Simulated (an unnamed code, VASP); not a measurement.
**Two plane-wave programs on BaTiO3**

```
Ba Ti O
1.0
     2.82737    1.63238    2.31839
    -2.82737    1.63238    2.31839
     0.00000   -3.26476    2.31839
Ba Ti O
1 1 3
Direct
  0.00000 0.00000 0.00000
  0.48450 0.48450 0.48450
  0.50860 0.50860 0.01750
  0.01750 0.50860 0.50860
  0.50860 0.01750 0.50860
```

Alike in both runs: task single point; functional r2SCAN; k mesh 6 × 6 × 6; no spin polarisation; Hubbard terms Ti d U = 5.0 eV.

|  | VASP | unnamed code |
| --- | --- | --- |
| version | VASP 6.6.1 | unnamed code |
| potentials or method | VASP PAW PBE potentials, release 64 (Ba_sv, Ti_sv, O), cutoff 520 eV | plane waves, PAW |
| occupations | gaussian, width 0.01 eV | fixed |
| valence electrons in the cell | 40 | 40 |

VASP gave:

- gap on the k mesh at the Fermi level (eV): 3.38

Question: Estimate the unnamed code's values.

Answer: gap on the k mesh at the Fermi level (eV): 3.39.

VASP's potentials were made for PBE, not for r2SCAN. The programs project onto different local orbitals, so the same U acts differently, and such runs can settle in different states.

Neither program's run includes spin-orbit coupling.

Run times:

|  | VASP | unnamed code |
| --- | --- | --- |
| wall time | not given | 13 s |
| run on | 1 core | 1 thread |
| processor | Intel Xeon 6975P-C (Granite Rapids) | Arm Neoverse V1 |
| launch command | `mpirun -np 1 vasp_std > vasp.out` | not recorded |

Each time is that of a single run on a shared host, so it is rough. A run may also have computed things that aren't shown. The unnamed code was a development build. These times show the scale of the cost.
